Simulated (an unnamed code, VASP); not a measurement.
Given: the input of a run of the unnamed code on Bi2Se3.

File input.yaml:

```yaml
crystal:
  lattice:
    - [2.0435033248, 1.1798171946, 9.416326528]
    - [-2.0435033248, 1.1798171946, 9.416326528]
    - [0.0, -2.3596343894, 9.416326528]
  atoms:
    - { symbol: Bi, position: [0.5992, 0.5992, 0.5992] }
    - { symbol: Bi, position: [0.4008, 0.4008, 0.4008] }
    - { symbol: Se, position: [0.7883, 0.7883, 0.7883] }
    - { symbol: Se, position: [0.2117, 0.2117, 0.2117] }
    - { symbol: Se, position: [0.0, 0.0, 0.0] }
kpoints:
  mp_grid: { grid: [8, 8, 8] }
scf:
  occupations: { method: fermi_dirac, width: 0.05 }
hamiltonian:
  xc: pbesol
  pseudopotentials: { kind: all_electron, lapw: { basis_error: 0.001 } }
output:
  forces: true
  stress: true
  eigenvalues: true
```

Potentials or basis: all-electron LAPW, scalar-relativistic.

Command:

```console
$ dft run input.yaml --threads 4 --pin off --max-ram 12288MiB --backend cpu --events-out ev --progress --plain --runs-dir out
```

Q: Set up the same calculation for VASP 6.6.1. Potentials there: VASP PAW PBE potentials, release 64 (Bi_d, Se).

A: As run (the cutoff follows the program's own potentials):

INCAR

```
PREC = Accurate
ENCUT = 520
EDIFF = 1E-6
ISMEAR = -1
SIGMA = 0.05
LREAL = False
LASPH = True
NELM = 60
ALGO = Normal
ISIF = 2
LWAVE = False
LCHARG = True
GGA = PS
LELF = True
LVHAR = True
NBANDS = 32
```

The input KPOINTS:

```
Automatic mesh
0
Gamma
  8 8 8
```

Contents of POSCAR:

```
Bi2Se3
1.0
    2.0435033248      1.1798171946      9.4163265280
   -2.0435033248      1.1798171946      9.4163265280
    0.0000000000     -2.3596343894      9.4163265280
Bi Se
2 3
Direct
    0.5992000000      0.5992000000      0.5992000000
    0.4008000000      0.4008000000      0.4008000000
    0.7883000000      0.7883000000      0.7883000000
    0.2117000000      0.2117000000      0.2117000000
    0.0000000000      0.0000000000      0.0000000000
```

Potentials or basis: VASP PAW PBE potentials, release 64 (Bi_d, Se).

Launch:

```bash
$ cat potpaw_PBE.64/Bi_d/POTCAR potpaw_PBE.64/Se/POTCAR > POTCAR
$ mpirun -np 1 vasp_std > vasp.out
```

Both were run:

|  | VASP | unnamed code | unnamed code less VASP |
| --- | --- | --- | --- |
| gap on the k mesh at the Fermi level (eV) | 0.10 | 0.10 | +0.002 |
| least direct gap on the mesh (eV) | 0.10 | 0.10 | +0.002 |
| pressure (GPa) | 2.5 | 2.5 | -0.05 |
| rms of the force components (eV/Å) | 0.186 | 0.178 | -0.0078 |

VASP's potentials were made for PBE, not for PBEsol. Atom by atom the forces differ by 0.008 eV/Å (rms over components). The unnamed code ran all-electron here, and VASP with PAW potentials.

Neither program's run includes spin-orbit coupling.

How long it took:

- unnamed code: 25 s of wall time on 4 threads of an Intel Xeon 6975P-C (Granite Rapids), started by `dft run input.yaml --threads 4 --pin off --max-ram 12288MiB --backend cpu --events-out ev --progress --plain --runs-dir out`.

Each time is that of a single run on a shared host, so it is rough. A run may also have computed things that aren't shown. The unnamed code was a development build. These times show the scale of the cost.
